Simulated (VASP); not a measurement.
# CsHSO3 (R3m) in VASP: further runs

CsHSO3 is run at these levels: LDA; tasks: single point.

All numbers are computed with VASP 6.6.1; they aren't measurements. Logs are shortened: lines on timing, memory, paths and dates and some standing lists are left out, and cuts for length are marked.

## 1. The cell of the first run

It takes space group R3m (No. 160, trigonal). The conventional cell has a = 6.753 Å, b = 6.753 Å, c = 8.905 Å, α = 90.00°, β = 90.00°, γ = 120.00°. Within 4.6 Å of Cs (site symmetry 3m) lie 12 O at 3.41 to 3.83 Å and 7 H at 3.55 to 4.57 Å and 7 S at 3.95 to 4.38 Å. Within 1.9 Å of H (site symmetry 3m) lie 1 S at 1.41 Å. S (site symmetry 3m) has 1 H at 1.41 Å and 3 O at 1.53 Å within 1.9 Å. O (site symmetry m) has 1 S at 1.53 Å within 2.0 Å.

## 2. Single point, LDA

Contents of INCAR:

```
SYSTEM = CsHSO3
PREC = Accurate
ENCUT = 600
EDIFF = 1E-6
ISMEAR = 0
SIGMA = 0.01
LREAL = .False.
LASPH = .True.
NELM = 120
ALGO = Normal
ISIF = 2
LWAVE = .False.
LCHARG = .True.
LELF = .True.
LVHAR = .True.
NBANDS = 26
GGA_COMPAT = .False.
```

Contents of KPOINTS:

```
Automatic mesh
0
Gamma
  4 4 4
  0 0 0
```

Contents of POSCAR:

```
CsHSO3
1.0
    3.3764142322      1.9493736648      2.9682442759
   -3.3764142322      1.9493736648      2.9682442759
    0.0000000000     -3.8987473297      2.9682442759
Cs H S O
1 1 1 3
Direct
    0.9956860000      0.9956860000      0.9956860000
    0.5973730000      0.5973730000      0.5973730000
    0.4392470000      0.4392470000      0.4392470000
    0.5191900000      0.1409150000      0.5191900000
    0.5191900000      0.5191900000      0.1409150000
    0.1409150000      0.5191900000      0.5191900000
```

Potentials or basis: VASP PAW LDA potentials, release 64 (Cs_sv, H, S, O).

On the command line:

```sh
$ cat potpaw_LDA.64/Cs_sv/POTCAR potpaw_LDA.64/H/POTCAR potpaw_LDA.64/S/POTCAR potpaw_LDA.64/O/POTCAR > POTCAR
$ mpirun -np 1 vasp_std > vasp.out
```

OUTCAR:

```text
SYSTEM = CsHSO3
   PREC = Accurate
   ENCUT = 600
   EDIFF = 1E-6
   ISMEAR = 0
   LREAL = .False.
   LASPH = .True.
   NELM = 120
   ISIF = 2

 ion  position               nearest neighbor table
   1  0.996  0.996  0.996-
   2  0.597  0.597  0.597-   3 1.41
   3  0.439  0.439  0.439-   2 1.41   5 1.53   4 1.53   6 1.53
   4  0.519  0.141  0.519-   3 1.53
   5  0.519  0.519  0.141-   3 1.53
   6  0.141  0.519  0.519-   3 1.53

  LATTYP: Found a trigonal (rhomboedric) cell.
 ALAT       =     4.9000719213
 COS(alpha) =     0.0504091282

  Lattice vectors:

 A1 = (   3.3764142322,   1.9493736648,   2.9682442759)
 A2 = (  -3.3764142322,   1.9493736648,   2.9682442759)
 A3 = (   0.0000000000,  -3.8987473297,   2.9682442759)

Analysis of symmetry for initial positions (statically):
=====================================================================
 Subroutine PRICEL returns:
 Original cell was already a primitive cell.

 Routine SETGRP: Setting up the symmetry group for a
 trigonal (rhombohedral) supercell.

 Subroutine GETGRP returns: Found  6 space group operations
 (whereof  6 operations were pure point group operations)
 out of a pool of 12 trial point group operations.

The static configuration has the point symmetry C_3v.

Analysis of symmetry for dynamics (positions and initial velocities):
=====================================================================
 Subroutine PRICEL returns:
 Original cell was already a primitive cell.

 Routine SETGRP: Setting up the symmetry group for a
 trigonal (rhombohedral) supercell.

 Subroutine GETGRP returns: Found  6 space group operations
 (whereof  6 operations were pure point group operations)
 out of a pool of 12 trial point group operations.

The dynamic configuration has the point symmetry C_3v.

 Subroutine INISYM returns: Found  6 space group operations
 (whereof  6 operations are pure point group operations),
 and found     1 'primitive' translations

----------------------------------------------------------------------------------------

                                     Primitive cell

  volume of cell :     117.2200

  direct lattice vectors                    reciprocal lattice vectors
     3.376414232  1.949373665  2.968244276     0.148086095  0.085497547  0.112299832
    -3.376414232  1.949373665  2.968244276    -0.148086095  0.085497547  0.112299832
     0.000000000 -3.898747330  2.968244276     0.000000000 -0.170995094  0.112299832

  length of vectors
     4.900071921  4.900071921  4.900071920     0.204574129  0.204574129  0.204574130

  position of ions in fractional coordinates (direct lattice)
     0.995686000  0.995686000  0.995686000
     0.597373000  0.597373000  0.597373000
     0.439247000  0.439247000  0.439247000
     0.519190000  0.140915000  0.519190000
     0.519190000  0.519190000  0.140915000
     0.140915000  0.519190000  0.519190000

  ion indices of the primitive-cell ions
   primitive index   ion index
                 1           1
                 2           2
                 3           3
                 4           4
                 5           5
                 6           6

----------------------------------------------------------------------------------------

 KPOINTS: Automatic mesh

Automatic generation of k-mesh.
 Grid dimensions read from file:
 generate k-points for:    4    4    4

 Generating k-lattice:

  Cartesian coordinates                     Fractional coordinates (reciprocal lattice)
     0.037021524  0.021374387  0.028074958     0.250000000  0.000000000  0.000000000
    -0.037021524  0.021374387  0.028074958     0.000000000  0.250000000  0.000000000
     0.000000000 -0.042748774  0.028074958     0.000000000  0.000000000  0.250000000

  Length of vectors
     0.051143532  0.051143532  0.051143532

  Shift w.r.t. Gamma in fractional coordinates (k-lattice)
     0.000000000  0.000000000  0.000000000

 Subroutine IBZKPT returns following result:
 ===========================================

 Found     13 irreducible k-points:

 Following reciprocal coordinates:
            Coordinates               Weight
  0.000000  0.000000  0.000000      1.000000
  0.250000 -0.000000  0.000000      6.000000
  0.500000 -0.000000  0.000000      3.000000
  0.250000  0.250000  0.000000      6.000000
  0.500000  0.250000  0.000000     12.000000
 -0.250000  0.250000  0.000000      6.000000
  0.500000  0.500000  0.000000      3.000000
  0.250000  0.250000  0.250000      2.000000
  0.500000  0.250000  0.250000      6.000000
 -0.250000  0.250000  0.250000      6.000000
  0.500000  0.500000  0.250000      6.000000
 -0.250000  0.500000  0.250000      6.000000
  0.500000  0.500000  0.500000      1.000000
   k-points           NKPTS =     13   k-points in BZ     NKDIM =     13   number of bands    NBANDS=     26
   number of dos      NEDOS =    301   number of ions     NIONS =      6
   total plane-waves  NPLWV =  64000
   dimension x,y,z NGX =    40 NGY =   40 NGZ =   40
   dimension x,y,z NGXF=    80 NGYF=   80 NGZF=   80
   ions per type =               1   1   1   3
   NGX,Y,Z   is equivalent  to a cutoff of  13.57, 13.57, 13.57 a.u.
   NGXF,Y,Z  is equivalent  to a cutoff of  27.14, 27.14, 27.14 a.u.
 SYSTEM =  CsHSO3
   PREC   = accura    normal or accurate (medium, high low for compatibility)
   ISTART =      0    job   : 0-new  1-cont  2-samecut
   ICHARG =      2    charge: 1-file 2-atom 10-const
   ISPIN  =      1    spin polarized calculation?
   LNONCOLLINEAR =      F non collinear calculations
   LSORBIT =      F    spin-orbit coupling
   LASPH  =      T    aspherical Exc in radial PAW
   ENCUT  =  600.0 eV  44.10 Ry    6.64 a.u.   9.79  9.79  9.79*2*pi/ulx,y,z
   NELM   =    120;   NELMIN=  2; NELMDL= -5     # of ELM steps
   EDIFF  = 0.1E-05   stopping-criterion for ELM
   LREAL  =      F    real-space projection
[... 7 lines left out ...]
   TEBEG  =    0.0;   TEEND  =   0.0 temperature during run
   PSTRESS=    0.0 pullay stress
   NELECT =      34.0000    total number of electrons
   NUPDOWN=      -1.0000    fix difference up-down
   EMIN   =  10.00;   EMAX   =-10.00  energy-range for DOS
   EFERMI =   0.00;   METHOD = LEGACY
   ISMEAR =     0;   SIGMA  =   0.01  broadening in eV -4-tet -1-fermi 0-gaus
   EFERMI_NEDOS =   21; number of points for ismear=-14 and -15
   IALGO  =     38    algorithm
   IMIX   =      4    mixing-type and parameters
     AMIX     =   0.40;   BMIX     =  1.00
     AMIX_MAG =   1.60;   BMIX_MAG =  1.00
  volume/ion in A,a.u.               =      19.54       131.84
  Fermi-wavevector in a.u.,A,eV,Ry     =   1.083679  2.047856 15.978134  1.174360
  Thomas-Fermi vector in A             =   2.219751
   LORBIT       =      0    0 simple, 1 ext, 2 COOP (PROOUT), +10 PAW based schemes
   GGA     = CA    functional components
   LHFCALC =     F    Hartree Fock is set to
   AEXX    =    0.0000 exact exchange contribution
   IVDW    =     0    specifies the selected vdW correction
   LEPSILON=     F    determine dielectric tensor
   LRPA    =     F    only Hartree local field effects (RPA)
 non-spin polarized calculation
 Gauss-broadening in eV      SIGMA  =   0.01
  energy-cutoff  :      600.00
  volume of cell :      117.22
 maximum number of plane-waves:      3936
   NGX = 19   NGY = 19   NGZ = 19

 number of electron      34.0000018 magnetization

 Free energy of the ion-electron system (eV)
  ---------------------------------------------------
  ext. energy  EPLUGINS =         0.00000000
  ---------------------------------------------------
  free energy    TOTEN  =       -34.45552684 eV

  energy without entropy =      -34.45552684  energy(sigma->0) =      -34.45552684

 E-fermi :  -1.0578     XC(G=0):  -8.4515

 val. band max:       -1.1096426536   @ k =   0.5000   0.5000   0.5000
 cond. band min:       3.7187457290   @ k =   0.5000   0.5000   0.5000
 fundamental gap:      4.8283883826
 Fermi energy:        -1.0577691448

 k-point     1 :       0.0000    0.0000    0.0000
  band No.  band energies     occupation
      1     -22.1186      2.00000
      2     -20.1202      2.00000
      3     -18.7343      2.00000
      4     -18.7343      2.00000
      5     -10.1612      2.00000
      6      -7.7107      2.00000
[... 18 lines left out ...]
     25       7.9882      0.00000
     26       7.9882      0.00000

 k-point     2 :       0.2500   -0.0000    0.0000
  band No.  band energies     occupation
      1     -22.1039      2.00000
      2     -20.1275      2.00000
      3     -18.7456      2.00000
      4     -18.7331      2.00000
      5     -10.2657      2.00000
      6      -7.6709      2.00000
[... 18 lines left out ...]
     25       7.8784      0.00000
     26       8.0154      0.00000

 k-point     3 :       0.5000   -0.0000    0.0000
  band No.  band energies     occupation
      1     -22.0889      2.00000
      2     -20.1352      2.00000
      3     -18.7566      2.00000
      4     -18.7319      2.00000
      5     -10.3605      2.00000
      6      -7.6361      2.00000
[... 18 lines left out ...]
     25       7.8127      0.00000
     26       7.9433      0.00000

 k-point     4 :       0.2500    0.2500    0.0000
  band No.  band energies     occupation
      1     -22.0924      2.00000
      2     -20.1231      2.00000
      3     -18.7580      2.00000
      4     -18.7391      2.00000
      5     -10.3737      2.00000
      6      -7.4805      2.00000
[... 18 lines left out ...]
     25       7.7462      0.00000
     26       7.9003      0.00000
[... 177 lines left out ...]
      1     -22.0591      2.00000
      2     -20.1119      2.00000
      3     -18.7796      2.00000
      4     -18.7645      2.00000
      5     -10.6517      2.00000
      6      -7.4393      2.00000
[... 18 lines left out ...]
     25       8.0965      0.00000
     26       9.1329      0.00000

 k-point    12 :      -0.2500    0.5000    0.2500
  band No.  band energies     occupation
      1     -22.0684      2.00000
      2     -20.1195      2.00000
      3     -18.7705      2.00000
      4     -18.7582      2.00000
      5     -10.5523      2.00000
      6      -7.3975      2.00000
[... 18 lines left out ...]
     25       7.8920      0.00000
     26       8.1745      0.00000

 k-point    13 :       0.5000    0.5000    0.5000
  band No.  band energies     occupation
      1     -22.0497      2.00000
      2     -20.1068      2.00000
      3     -18.7778      2.00000
      4     -18.7778      2.00000
      5     -10.7410      2.00000
      6      -7.5428      2.00000
[... 18 lines left out ...]
     25       8.8325      0.00000
     26       9.1637      0.00000

------------------------ aborting loop because EDIFF is reached ----------------------------------------

  FORCE on cell =-STRESS in cart. coord.  units (eV):
  Direction    XX          YY          ZZ          XY          YZ          ZX
  --------------------------------------------------------------------------------------
  -------------------------------------------------------------------------------------
  Total       -9.2537281     -9.2537281     -3.8274993      0.0000000      0.0000000      0.0000000
  in kB     -126.4810930   -126.4810929    -52.3147310      0.0000000      0.0000000      0.0000000
  external PRESSURE =    -101.7589723 kB  Pullay stress =       0.0000000 kB

 VOLUME and BASIS-vectors are now :
 -----------------------------------------------------------------------------
  energy-cutoff  :      600.00
  volume of cell :      117.22
      direct lattice vectors                 reciprocal lattice vectors
     3.376414232  1.949373665  2.968244276     0.148086095  0.085497547  0.112299832
    -3.376414232  1.949373665  2.968244276    -0.148086095  0.085497547  0.112299832
     0.000000000 -3.898747330  2.968244276     0.000000000 -0.170995094  0.112299832

 POSITION                                       TOTAL-FORCE (eV/Angst)
 -----------------------------------------------------------------------------------
      0.00000     -0.00000      8.86632         0.000000      0.000000     -0.020149
      0.00000     -0.00000      5.31945         0.000000      0.000000     -0.795035
      0.00000     -0.00000      3.91138         0.000000      0.000000     -1.432859
      1.27721     -0.73740      3.50044        -2.458704      1.419534      0.749347
      0.00000      1.47480      3.50044         0.000000     -2.839067      0.749347
     -1.27721     -0.73740      3.50044         2.458704      1.419534      0.749347
 -----------------------------------------------------------------------------------
    total drift:                               -0.000000      0.000000     -0.000106

  FREE ENERGIE OF THE ION-ELECTRON SYSTEM (eV)
  ---------------------------------------------------
  free  energy   TOTEN  =       -34.4555268418 eV

  energy  without entropy=      -34.4555268418  energy(sigma->0) =      -34.45552684
```

It took 42 s on 1 thread of Intel Xeon 8481C, shared host; peak memory 0.22 GiB.

What came out:

- Free energy: -34.4555 eV
- Pressure: -10.2 GPa
- Largest force: 2.936 eV/Å
- Band gap on the k mesh: 4.83 eV

Forces in eV/Å, atoms in the order of the input:
```
Cs   0.000  0.000 -0.020
H    0.000  0.000 -0.795
S    0.000  0.000 -1.433
O   -2.459  1.420  0.749
O    0.000 -2.839  0.749
O    2.459  1.420  0.749
```

Levels at points of the mesh, in eV from the valence-band top:
```csv
k point,band 15,band 16,band 17,band 18,band 19,band 20
"(0.00, 0.00, 0.00)",-1.20,-1.20,-0.19,5.06,6.57,6.57
"(0.50, 0.00, 0.00)",-1.22,-1.01,-0.21,5.70,6.73,7.02
"(0.50, 0.50, 0.00)",-0.99,-0.97,-0.09,5.49,6.52,6.78
"(0.50, 0.50, 0.50)",-0.97,-0.77,0.00,4.83,6.11,6.11
```

Caveat: the stress differs along the axes, from -13 to -5 GPa; spin-orbit coupling is left out, which moves the levels of the heavy elements; forces of over 1 eV/Å act on the atoms, so gaps and moduli don't describe the material at rest.

## 3. Single point, LDA

This run uses another cell than the first one, of 16.75 Å³/atom.

Contents of INCAR:

```
SYSTEM = CsHSO3
  ALGO = Normal
  EDIFF = 1E-6
  ENCUT = 600
  GGA = CA
  GGA_COMPAT = .False.
  ISIF = 2
  ISMEAR = 0
  LASPH = .True.
  LCHARG = .True.
  LELF = .True.
  LREAL = .False.
  LVHAR = .True.
  LWAVE = .False.
  NBANDS = 26
  NELM = 120
  PREC = Accurate
  SIGMA = 0.01
```

Contents of KPOINTS:

```
k-points
0
Gamma
  4 4 4
  0 0 0
```

POSCAR, as its differences from that of step 2:

```diff
@@ -2,5 +2,5 @@
 1.0
-    3.3764142322      1.9493736648      2.9682442759
-   -3.3764142322      1.9493736648      2.9682442759
-    0.0000000000     -3.8987473297      2.9682442759
+    3.2073039985      1.8517378259      2.8195775399
+   -3.2073039985      1.8517378259      2.8195775399
+    0.0000000000     -3.7034756518      2.8195775399
 Cs H S O
```

Potentials or basis: VASP PAW LDA potentials, release 64 (Cs_sv, H, S, O).

On the command line:

```sh
$ cat potpaw_LDA.64/Cs_sv/POTCAR potpaw_LDA.64/H/POTCAR potpaw_LDA.64/S/POTCAR potpaw_LDA.64/O/POTCAR > POTCAR
$ mpirun -np 1 vasp_std > vasp.out
```

Run time: 37 s. Hardware: 1 thread of Intel Xeon 8481C, shared host; peak memory 0.22 GiB.

It converged, with:

```yaml
Free_energy: -35.1036 eV
Pressure: -1.4 GPa
Largest_force: 0.635 eV/Å
Band_gap_on_the_k_mesh: 5.86 eV (least direct gap 5.92 eV)
```

Forces in eV/Å, atoms in the order of the input:
```
Cs   0.000  0.000 -0.044
H    0.000  0.000  0.635
S    0.000  0.000 -0.115
O    0.273 -0.157 -0.159
O    0.000  0.315 -0.159
O   -0.273 -0.157 -0.159
```

Stress tensor (GPa, compression positive):
```
-1.99  0.00  0.00
 0.00 -1.99  0.00
 0.00  0.00 -0.14
```

Levels at points of the mesh, in eV from the valence-band top:
```tsv
k point	band 14	band 15	band 16	band 17	band 18	band 19	band 20	band 21
(0.00, 0.00, 0.00)	-1.41	-1.39	-1.39	-0.25	5.86	6.78	6.78	8.26
(0.50, 0.00, 0.00)	-1.62	-1.47	-1.13	-0.28	6.52	7.29	7.74	8.46
(0.50, 0.50, 0.00)	-1.30	-1.18	-1.03	-0.11	6.49	7.17	7.64	8.17
(0.50, 0.50, 0.50)	-1.18	-1.18	-0.74	0.00	5.92	6.75	6.75	8.26
```

Caveat: spin-orbit coupling is left out, which moves the levels of the heavy elements. A k mesh can miss the band edges.
